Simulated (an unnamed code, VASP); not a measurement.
## Ir: VASP beside the unnamed code

POSCAR

```
Ir
1.0
    2.7890726868      0.0000000000      0.0000000000
   -1.3945363434      2.4154077998      0.0000000000
    0.0000000000      0.0000000000      4.3424878629
Ir
2
Direct
    0.6666666667      0.3333333333      0.7500000000
    0.3333333333      0.6666666667      0.2500000000
```

INCAR.step1

```
ALGO = Normal
EDIFF = 1E-4
ENCUT = 520
GGA = PE
ISMEAR = 0
LASPH = T
LCHARG = F
LREAL = F
LWAVE = T
NBANDS = 16
NELM = 80
PREC = Accurate
SIGMA = 0.15
```

File INCAR.step2:

```
ALGO = Normal
EDIFF = 1E-6
ENCUT = 520
ISIF = 2
ISMEAR = 0
ISTART = 1
LASPH = T
LCHARG = F
LMIXTAU = T
LREAL = F
LWAVE = F
METAGGA = R2SCAN
NBANDS = 16
NELM = 80
PREC = Accurate
SIGMA = 0.15
```

The input KPOINTS:

```
k-points
0
Gamma
  24 24 12
```

Input for the unnamed code:

```yaml
crystal:
  lattice:
    - [2.7890726868, 0.0, 0.0]
    - [-1.3945363434, 2.4154077998, 0.0]
    - [0.0, 0.0, 4.3424878629]
  atoms:
    - { symbol: Ir, position: [0.6666666667, 0.3333333333, 0.75] }
    - { symbol: Ir, position: [0.3333333333, 0.6666666667, 0.25] }
basis:
  ecutwfc: 500
kpoints:
  mp_grid: { grid: [24, 24, 12] }
hamiltonian:
  xc: r2scan
scf:
  occupations: { method: gaussian, width: 0.15 }
output:
  forces: true
  stress: true
  eigenvalues: true
  write_density: true
  write_potential: true
  elf: true
  volumetric_format: npy
```

Alike in both runs: task single point; functional r2SCAN; k mesh 24 × 24 × 12; occupations gaussian, width 0.15 eV; no spin polarisation.

|  | VASP | unnamed code |
| --- | --- | --- |
| version | VASP 6.6.1 | unnamed code |
| potentials or method | VASP PAW PBE potentials, release 64 (Ir) | scalar-relativistic, plane waves, PAW |
| plane-wave cutoff (eV) | 520 | 500 |
| valence electrons in the cell | 18 | 34 |

```csv
,VASP,unnamed code,unnamed code less VASP
gap on the k mesh at the Fermi level (eV),none,none,-
pressure (GPa),-5.6,-7.8,-2.21
"traceless stress, the component that is largest in VASP (GPa)",8.75,8.53,-0.214
```

VASP's potentials were made for PBE, not for r2SCAN. A gap of «none» marks a metal or a gap that the smearing closes. With one functional, cell and mesh, what is left measures potentials, basis and numerics. VASP's potentials hold 18 valence electrons a cell and the unnamed code's 34, so a difference there can come from the potentials and not from the codes.

Spin-orbit coupling is off throughout.

Run times:

- unnamed code: 60 s of wall time on 1 thread of an Arm Neoverse N1, started by `dft run input.yaml --threads 1 --pin off --max-ram 2560MiB --backend cpu --events-out ev --progress --plain --runs-dir out`.

Each time is that of a single run on a shared host, so it is rough. A run may also have computed things that aren't shown. The unnamed code was a development build. These times show the scale of the cost.
